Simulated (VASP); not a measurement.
Runs of VASP 6.6.1 on Pt. The structure is that of space group Fm-3m (No. 225), or close to it. The cells are those of the table. 

| task | cell | k mesh | cutoff (eV) | smearing | gap on the mesh (eV) | pressure (GPa) | relaxed volume (Å³/atom) |
| --- | --- | --- | --- | --- | --- | --- | --- |
| single point | a = 2.786 Å, angles 60.0°, 1 atom | 18 × 18 × 18 | 520 | gaussian 0.1 eV | none | 0.7 | - |
| relaxation of cell and atoms | relaxed from a = 2.786 Å, angles 60.0°, 1 atom | 18 × 18 × 18 | 600 | fermi-dirac 0.15 eV | none | 0.0 | 15.38 |
| single point | a = 2.788 Å, angles 60.0°, 1 atom | 8 × 8 × 8 | 520 | gaussian 0.1 eV | none | (a) | - |
| single point | a = 2.789 Å, angles 60.0°, 1 atom | 18 × 18 × 18 | 520 | fermi-dirac 0.15 eV | none | 0.7 | - |
| relaxation of cell and atoms | relaxed from a = 2.788 Å, angles 60.0°, 1 atom | 18 × 18 × 18 | 600 | gaussian 0.1 eV | none | 0.0 | 15.34 |

Alike in all rows: level r2SCAN; potentials or basis VASP PAW PBE potentials, release 64 (Pt); no spin polarisation.

Estimate the missing entries.

(a) -0.7.

Caveats: the PAW data sets were made with another functional, which shifts forces and pressure a little; spin-orbit coupling is left out, which moves the levels of the heavy elements.

A k mesh can miss the band edges, and the runs leave out spin-orbit coupling on Pt.

A gap of «none» marks levels without a gap at the run's occupations.

Wall times: r2SCAN single point (3 runs), 14 to 61 s each; r2SCAN cell relaxation (2 runs), 1.9 to 3.8 min each. They ran on one MPI rank of Intel Xeon Platinum 8488C (Sapphire Rapids). Launch command: `mpirun -np 1 vasp_std > vasp.out`. Each time covers all that its run computed. The hosts were shared with other jobs, which can slow a run.
